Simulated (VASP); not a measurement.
A run of VASP 6.6.1 is set up as follows.

INCAR

```
  PREC = Accurate
  ENCUT = 520
  EDIFF = 1E-6
  ISMEAR = 0
  SIGMA = 0.15
  LREAL = F
  LASPH = T
  NELM = 100
  ALGO = Normal
  ISIF = 2
  LWAVE = F
  LCHARG = F
  GGA = PE
  NBANDS = 16
```

KPOINTS

```
regular mesh
0
Gamma
  12 12 12
```

POSCAR

```
InSb
1.0
    0.0000000000      3.4982280000      3.1095360000
    3.4982280000      0.0000000000      3.1095360000
    3.4982280000      3.4982280000      0.0000000000
In Sb
1 1
Direct
    0.0000000000      0.0000000000      0.0000000000
    0.7500000000      0.7500000000      0.7500000000
```

Potentials or basis: VASP PAW PBE potentials, release 64 (In_d, Sb).

The run is started by

```console
$ cat potpaw_PBE.64/In_d/POTCAR potpaw_PBE.64/Sb/POTCAR > POTCAR
$ mpirun -np 1 vasp_std > vasp.out
```

Q: What does it give for the pressure?

A: -1.5 GPa.

Q: Estimate the band gap on the k mesh.

A: 0.20 eV (least direct gap 0.44 eV).

Stress tensor (GPa, compression positive):
```
-2.33  0.00  0.00
 0.00 -2.33  0.00
 0.00  0.00  0.16
```

Caveat: the cell differs from its parent crystal (strain +0.080 along x and y, -0.040 along z); semilocal functionals underestimate gaps, and a narrow one can read as zero; spin-orbit coupling is left out, which moves the levels of the heavy elements. A k mesh can miss the band edges.

The PBE single point behind this (2 atoms in its input) took 2.4 min of wall time on one MPI rank of Intel Xeon Platinum 8259CL (Skylake/Cascade Lake). The host was shared with other jobs.
